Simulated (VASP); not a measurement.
Wanted: the native input for a VASP 6.6.1 run.

```yaml
Task: relaxation of cell and atoms
Functional: BLYP
Dispersion: D3(BJ)
Potentials_or_basis: VASP PAW PBE potentials, release 64 (V_sv, O)
Cutoff: 600 eV
k_mesh: 6 × 6 × 9
Occupations: fermi-dirac, width 0.05 eV
Spin: collinear spin, ferromagnetic start
Starting_moments: "[2.0, 2.0, 0.0, 0.0, 0.0, 0.0] μB"
Dipole_correction: no
Further_INCAR_settings: ALGO = Normal; EDIFF = 1e-07; IBRION = 2; EDIFFG = -0.01; NSW = 60; ISIF = 3
```

The structure of VO2 lies in POSCAR:

```
VO2
1.0
    4.5072020454      0.0000000000      0.0000000000
    0.0000000000      4.5072020454      0.0000000000
    0.0000000000      0.0000000000      3.0444500000
V O
2 4
Direct
    0.5000000000      0.5000000000      0.5000000000
    0.0000000000      0.0000000000      0.0000000000
    0.2003580000      0.7996420000      0.5000000000
    0.7996420000      0.2003580000      0.5000000000
    0.7003580000      0.7003580000      0.0000000000
    0.2996420000      0.2996420000      0.0000000000
```

One way to write it, as run:

INCAR

```
PREC = Accurate ; ENCUT = 600
EDIFF = 1E-7 ; ISMEAR = -1
SIGMA = 0.05 ; LREAL = False
LASPH = True ; NELM = 200
ALGO = Normal ; ISIF = 3
LWAVE = False ; LCHARG = False
ISPIN = 2 ; MAGMOM = 2 2 0 0 0 0
LORBIT = 11 ; LMAXMIX = 4
GGA = B5 ; ALDAX = 1.0
AGGAX = 1.0 ; AGGAC = 1.0
ALDAC = 0.0 ; IVDW = 12
VDW_S6 = 1.0 ; VDW_S8 = 2.6996
VDW_A1 = 0.4298 ; VDW_A2 = 4.2359
IBRION = 2 ; NSW = 60
EDIFFG = -0.01 ; GGA_COMPAT = False
NELMIN = 4
```

KPOINTS

```
regular mesh
0
Gamma
  6 6 9
```

Potentials or basis: VASP PAW PBE potentials, release 64 (V_sv, O).

The run is started by

```bash
$ cat potpaw_PBE.64/V_sv/POTCAR potpaw_PBE.64/O/POTCAR > POTCAR
$ mpirun -np 1 vasp_std > vasp.out
```

It gave:

- Relaxed volume: 9.87 Å³/atom
- Relaxed cell: a = 4.561 Å, b = 4.561 Å, c = 2.848 Å, α = 90.00°, β = 90.00°, γ = 90.00°
- Space group after relaxing (to 0.1 Å): P4_2/mnm (No. 136)
- Energy gained by relaxing: 47.0 meV/atom
- Ionic steps: 10
- Pressure after relaxing: 0.1 GPa
- Band gap on the k mesh: zero (filled and empty bands overlap)
- Net moment: 2.00 μB per cell
- Site moments: V +1.03; O -0.04 μB
- Valence electrons inside the program's atomic spheres: V 11.52; O 5.06
- Dispersion energy per atom: -0.517 eV

Caveat: the PAW data sets were made with another functional, which shifts forces and pressure a little; semilocal functionals often make such compounds metallic where correlation or magnetic order opens a gap, which also shifts bond lengths.

Wall time 30 min on 1 thread of Oxide Virtual Turin-like Processor (shared host), peak memory 0.3 GiB.
